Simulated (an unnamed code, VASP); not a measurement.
One calculation of GaSb, two programs

The input POSCAR:

```
GaSb
1.0
    0.0895588749      3.0634613089      3.0634613089
    3.0634613089      0.0895588749      3.0634613089
    3.0634613089      3.0634613089      0.0895588749
Ga Sb
1 1
Direct
    0.0020720402      0.0020720402      0.0020720402
    0.2479279598      0.2479279598      0.2479279598
```

File INCAR.step1:

```
SYSTEM = GaSb
ALGO = Normal
EDIFF = 1E-4
ENCUT = 520
GGA = PE
ISMEAR = -1
LASPH = .True.
LCHARG = .False.
LREAL = .False.
LWAVE = .True.
NBANDS = 16
NELM = 60
PREC = Accurate
SIGMA = 0.02
```

File INCAR.step2:

```
SYSTEM = GaSb
ALGO = Normal
EDIFF = 1E-7
ENCUT = 520
ISIF = 2
ISMEAR = -1
ISTART = 1
LASPH = .True.
LCHARG = .True.
LELF = .True.
LMIXTAU = .True.
LREAL = .False.
LVHAR = .True.
LWAVE = .False.
METAGGA = R2SCAN
NBANDS = 16
NELM = 60
PREC = Accurate
SIGMA = 0.02
```

File KPOINTS:

```
k-points
0
Gamma
  8 8 8
  0 0 0
```

Input for the unnamed code:

```yaml
crystal:
  lattice:
    - [0.0895588749, 3.0634613089, 3.0634613089]
    - [3.0634613089, 0.0895588749, 3.0634613089]
    - [3.0634613089, 3.0634613089, 0.0895588749]
  atoms:
    - { symbol: Ga, position: [0.0020720402, 0.0020720402, 0.0020720402] }
    - { symbol: Sb, position: [0.2479279598, 0.2479279598, 0.2479279598] }
kpoints:
  mp_grid: { grid: [8, 8, 8] }
  band_path:
    path:
      - [0.0, 0.0, 0.0]
      - [-0.5, -0.5, 0.0]
      - [-0.375, -0.375, 0.25]
      - [-0.375, 0.0, 0.375]
      - [0.0, 0.0, 0.5]
      - [-0.5, -0.25, 0.25]
    npoints: 1
hamiltonian:
  xc: r2scan
scf:
  occupations: { method: fermi_dirac, width: 0.02 }
  n_extra_bands: 4
output:
  forces: true
  stress: true
  eigenvalues: true
```

Change from the starting cell: epitaxial_111 strain -3.0%.

Alike in both runs: task single point; functional r2SCAN; k mesh 8 × 8 × 8; occupations fermi-dirac, width 0.02 eV; no spin polarisation.

|  | VASP | unnamed code |
| --- | --- | --- |
| version | VASP 6.6.1 | unnamed code |
| potentials or method | VASP PAW PBE potentials, release 64 (Ga_d, Sb) | plane waves, PAW |
| plane-wave cutoff (eV) | 520 | 500 |
| valence electrons in the cell | 18 | 28 |

The unnamed code gave:

* pressure (GPa): 2.8
* traceless stress, the component that is largest in VASP (GPa): -1.43
* rms of the force components (eV/Å): 0.005

Q: Which values does VASP return?

A: Pressure (GPa): 3.0; traceless stress, the component that is largest in VASP (GPa): -1.43; rms of the force components (eV/Å): 0.006.

VASP's potentials were made for PBE, not for r2SCAN. Atom by atom the forces differ by 0.002 eV/Å (rms over components). VASP's potentials hold 18 valence electrons a cell and the unnamed code's 28, so a difference there can come from the potentials and not from the codes.

Spin-orbit coupling is off throughout.

How long it took:

- unnamed code: 6.6 s of wall time on 2 threads of an AMD EPYC 7R13 (Zen 3), started by `dft run input.yaml --threads 2 --pin off --max-ram 29491MiB --backend cpu --events-out ev --progress --plain --runs-dir out`.

Each time is that of a single run on a shared host, so it is rough. A time includes anything else that the run computed. The unnamed code was a development build.
